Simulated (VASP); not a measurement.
A run of VASP 6.6.1 is set up as follows.

The input INCAR:

```
SYSTEM = Hf3B
PREC = Accurate
ENCUT = 520
EDIFF = 1E-6
ISMEAR = 0
SIGMA = 0.1
LREAL = .False.
LASPH = .True.
NELM = 60
ALGO = Normal
ISIF = 2
LWAVE = .False.
LCHARG = .False.
LDIPOL = .True.
IDIPOL = 3
DIPOL = 0.5 0.5 0.497
GGA = PS
NBANDS = 24
```

The input KPOINTS:

```
regular mesh
0
Gamma
  9 9 1
  0 0 0
```

Contents of POSCAR:

```
Hf3B
1.0
    3.1240671824      0.0000000000      0.0000000000
   -1.5620335912      2.7055215431      0.0000000000
    0.0000000000      0.0000000000     24.1015803460
Hf B
3 1
Direct
    0.6666666667      0.3333333333      0.3526739690
    0.3333333333      0.6666666667      0.4504890559
    0.0000000000      0.0000000000      0.5619951189
    0.3333333333      0.6666666667      0.6245841231
```

Potentials or basis: VASP PAW PBE potentials, release 64 (Hf_pv, B).

Command:

```bash
$ cat potpaw_PBE.64/Hf_pv/POTCAR potpaw_PBE.64/B/POTCAR > POTCAR
$ mpirun -np 1 vasp_std > vasp.out
```

(1) Predict the largest force.

Results:

(1) 0.043 eV/Å.

Caveat: the PAW data sets were made with another functional, which shifts forces and pressure a little.

Run time: the PBEsol single point behind this (4 atoms in its input) took 2 min (wall time) on one MPI rank of Intel Xeon Platinum 8488C (Sapphire Rapids). The host was shared, so the time is rough.
